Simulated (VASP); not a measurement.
Input of a VASP 6.6.1 run:

INCAR

```
ALGO = Normal ; DIPOL = 0.5 0.5 0.497
EDIFF = 1E-6 ; ENCUT = 420
GGA = PE ; GGA_COMPAT = F
IDIPOL = 3 ; ISIF = 2
ISMEAR = 0 ; IVDW = 12
LASPH = T ; LCHARG = T
LDIPOL = T ; LELF = T
LREAL = F ; LVACPOTAV = T
LVHAR = T ; LWAVE = F
NBANDS = 13 ; NELM = 120
NELMDL = -8 ; PREC = Accurate
SIGMA = 0.02
```

Contents of KPOINTS:

```
k-points
0
Gamma
  9 9 1
```

POSCAR

```
BAsH2
1.0
    3.5800000000      0.0000000000      0.0000000000
   -1.7900000000      3.1003709455      0.0000000000
    0.0000000000      0.0000000000     32.0000000000
B As H
1 1 2
Direct
    0.3333333333      0.6666666667      0.5095763007
    0.6666666667      0.3333333333      0.4902871469
    0.3333333333      0.6666666667      0.5485688441
    0.6666666667      0.3333333333      0.4409750941
```

Potentials or basis: VASP PAW PBE potentials, release 64 (B, As, H).

Launch:

```bash
$ cat potpaw_PBE.64/B/POTCAR potpaw_PBE.64/As/POTCAR potpaw_PBE.64/H/POTCAR > POTCAR
$ mpirun -np 1 vasp_std > vasp.out
```

What does it give for the dispersion energy per atom?

-0.084 eV.

What does it give for the band gap on the k mesh?

2.91 eV.

Predict the largest force.

0.830 eV/Å.

Forces in eV/Å, atoms in the order of the input:
```
B    0.000  0.000  0.239
As   0.000  0.000 -0.154
H    0.000  0.000 -0.830
H    0.000  0.000  0.745
```

Cost: the PBE+D3(BJ) single point behind this (4 atoms in its input) took 2.4 min of wall time on one MPI rank of Intel Xeon 8481C. The host was shared, so the time is rough.
